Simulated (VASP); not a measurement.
Crystal: BSe.

```
B Se
1.0
     3.45823    0.00000    0.00000
    -1.72912    2.99492    0.00000
     0.00000    0.00000    5.68988
B Se
2 2
Direct
  0.33333 0.66667 0.37313
  0.66667 0.33333 0.87313
  0.33333 0.66667 0.00000
  0.66667 0.33333 0.50000
```

* Program: VASP 6.6.1
* Task: relaxation of cell and atoms
* Functional: PBE
* Potentials or basis: VASP PAW PBE potentials, release 64 (B, Se)
* Cutoff: 500 eV
* k mesh: 6 × 6 × 4
* Occupations: gaussian, width 0.1 eV
* Spin: no spin polarisation

At the start: pressure 5.1 GPa; volume 14.73 Å³/atom.

Q: Where does the relaxation end?

A: Over 21 steps the energy falls by 172.2 meV/atom and the volume is 16.71 Å³/atom (+13.4 %); space group P6_3mc (No. 186, to 0.1 Å) before and after.

The path:
```tsv
step	energy change (eV)	largest force (eV/Å)	pressure (GPa)	volume (Å³)
1	0.0000	0.2571	5.14	58.93
2	-0.0769	0.1653	-0.58	63.05
3	-0.0774	0.1466	-0.96	63.46
4	-0.1216	0.0514	-1.26	63.63
5	-0.1689	0.0630	-1.52	63.78
6	-0.2868	0.4889	-1.32	63.98
7	-0.1655	1.6753	-1.08	63.93
8	-0.3148	0.7584	-0.93	64.02
9	-0.3171	0.9123	-1.03	64.03
10	-0.3271	0.9817	-1.00	64.02
11	-0.3370	1.1610	-0.79	63.98
12	-0.3668	1.1251	-0.51	63.90
13	-0.4549	1.0649	0.63	63.64
14	-0.5846	0.6328	2.60	63.09
15	-0.5042	0.4736	9.62	61.89
16	-0.6162	0.3160	4.37	62.73
17	-0.6608	0.1913	2.56	64.20
18	-0.6866	0.0207	-0.14	66.70
19	-0.6867	0.0079	0.01	66.55
20	-0.6878	0.0042	0.00	66.66
21	-0.6886	0.0008	-0.02	66.83
```

Final structure:
```
B Se
1.0
     3.26792    0.00000    0.00000
    -1.63396    2.83011    0.00000
     0.00000    0.00000    7.22562
B Se
2 2
Direct
  0.33333 0.66667 0.37722
  0.66667 0.33333 0.87722
  0.33333 0.66667 0.99592
  0.66667 0.33333 0.49592
```

Caveat: a cell axis changed by over 15 % at a fixed basis, so the end point is rough.

The PBE cell relaxation behind this (4 atoms in its input) took 5.9 min of wall time on one MPI rank of Intel Xeon 8481C. Command: `mpirun -np 1 vasp_std > vasp.out`. The host was shared with other jobs, which can slow a run.
